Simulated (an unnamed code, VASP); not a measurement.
**Two plane-wave programs on VN2**

```
CELL_PARAMETERS angstrom
-2.09596 2.09596 2.53646
2.09596 -2.09596 2.53646
2.09596 2.09596 -2.53646
ATOMIC_POSITIONS crystal
V 0.25000 0.25000 0.00000
V 0.75000 0.75000 0.00000
N 0.11426 0.61426 0.72852
N 0.61426 0.88574 0.50000
N 0.88574 0.38574 0.27148
N 0.38574 0.11426 0.50000
```

Alike in both runs: task single point; functional PBEsol; k mesh 18 × 18 × 18; occupations gaussian, width 0.15 eV; no spin polarisation.

```csv
,VASP,unnamed code
version,VASP 6.6.1,unnamed code
potentials or method,"VASP PAW PBE potentials, release 64 (V_sv, N)","scalar-relativistic, plane waves, PAW"
plane-wave cutoff (eV),520,420
valence electrons in the cell,46,46
```

The unnamed code gave:

* gap on the k mesh at the Fermi level (eV): none
* pressure (GPa): 2.2
* traceless stress, the component that is largest in VASP (GPa): -14.69
* rms of the force components (eV/Å): 0.103

Problem. Estimate VASP's values.

Solution. gap on the k mesh at the Fermi level (eV): none; pressure (GPa): 3.0; traceless stress, the component that is largest in VASP (GPa): -15.02; rms of the force components (eV/Å): 0.149.

VASP's potentials were made for PBE, not for PBEsol. Atom by atom the forces differ by 0.046 eV/Å (rms over components). A gap of «none» marks a metal or a gap that the smearing closes. The functional is the same, so the differences come from potentials, cutoffs and numerics.

Cost of the runs:

- unnamed code: 14 s of wall time on 1 thread of an Intel Xeon 6975P-C (Granite Rapids), started by `dft run input.yaml --threads 1 --pin off --max-ram 2560MiB --backend cpu --events-out ev --progress --plain --runs-dir out`.

Each time is that of a single run on a host shared with other jobs, which can slow it. A time includes anything else that the run computed. The unnamed code was a development build.
